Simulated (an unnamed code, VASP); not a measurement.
## Two plane-wave programs on Cu

The input INCAR:

```
SYSTEM = Cu
PREC = Accurate ; ENCUT = 600
EDIFF = 1E-6 ; ISMEAR = 0
SIGMA = 0.1 ; LREAL = .False.
LASPH = .True. ; NELM = 60
ALGO = Normal ; ISIF = 3
LWAVE = .False. ; LCHARG = .False.
GGA = PE ; IBRION = 2
NSW = 90 ; EDIFFG = -0.04
```

KPOINTS

```
regular mesh
0
Gamma
  6 6 6
  0 0 0
```

POSCAR

```
Cu
1.0
    0.0000000000      2.6016603200      2.6016603200
    2.6016603200      0.0000000000      2.6016603200
    2.6016603200      2.6016603200      0.0000000000
Cu
3
Direct
    0.2500000000      0.2500000000      0.2500000000
    0.7500000000      0.7500000000      0.7500000000
    0.5000000000      0.5000000000      0.5000000000
```

Input for the unnamed code:

```yaml
crystal:
  lattice:
    - [0.0, 2.60166032, 2.60166032]
    - [2.60166032, 0.0, 2.60166032]
    - [2.60166032, 2.60166032, 0.0]
  atoms:
    - { symbol: Cu, position: [0.25, 0.25, 0.25] }
    - { symbol: Cu, position: [0.75, 0.75, 0.75] }
    - { symbol: Cu, position: [0.5, 0.5, 0.5] }
basis:
  ecutwfc: 420
kpoints:
  mp_grid: { grid: [6, 6, 6] }
hamiltonian:
  xc: pbe
scf:
  occupations: { method: gaussian, width: 0.1 }
  lower_state_search: "off"
output:
  forces: true
  stress: true
  eigenvalues: true
relax:
  adjacent_minimum: "off"
  f_tol: 0.04
  max_steps: 70
  cell: { stress_tol: 0.4 }
```

Alike in both runs: task relaxation of cell and atoms; functional PBE; k mesh 6 × 6 × 6; occupations gaussian, width 0.1 eV; no spin polarisation.

```csv
,VASP,unnamed code
version,VASP 6.6.1,unnamed code
potentials or method,"VASP PAW PBE potentials, release 64 (Cu), cutoff 600 eV","scalar-relativistic, plane waves, PAW"
valence electrons in the cell,33,57
```

VASP gave:

| Property | Result |
| --- | --- |
| gap on the k mesh at the Fermi level, each at its own relaxed structure (eV) | none |
| relaxed volume (Å³/atom) | 14.44 |
| relaxed cell length with the largest relative difference (Å) | 3.942 |

**Question.** Which values does the unnamed code return?

**Answer.** gap on the k mesh at the Fermi level, each at its own relaxed structure (eV): none; relaxed volume (Å³/atom): 14.37; relaxed cell length with the largest relative difference (Å): 3.935.

A gap of «none» marks a metal or a gap that the smearing closes. VASP's potentials hold 33 valence electrons a cell and the unnamed code's 57, so a difference there can come from the potentials and not from the codes.

Noted on VASP's run: the volume moved by over 15 %.

Time and hardware:

|  | unnamed code | VASP |
| --- | --- | --- |
| wall time | 11 s | not given |
| run on | 1 thread | 1 core |
| processor | Arm Neoverse V2 | Intel Xeon 6975P-C (Granite Rapids) |
| launch command | `dft run input.yaml --threads 1 --pin off --max-ram 2048MiB --backend cpu --events-out ev --progress --plain --runs-dir out` | `mpirun -np 1 vasp_std > vasp.out` |

Each run was timed once on a shared host, so it is rough. The unnamed code's time covers its whole relaxation, of 8 steps. The unnamed code was a development build.
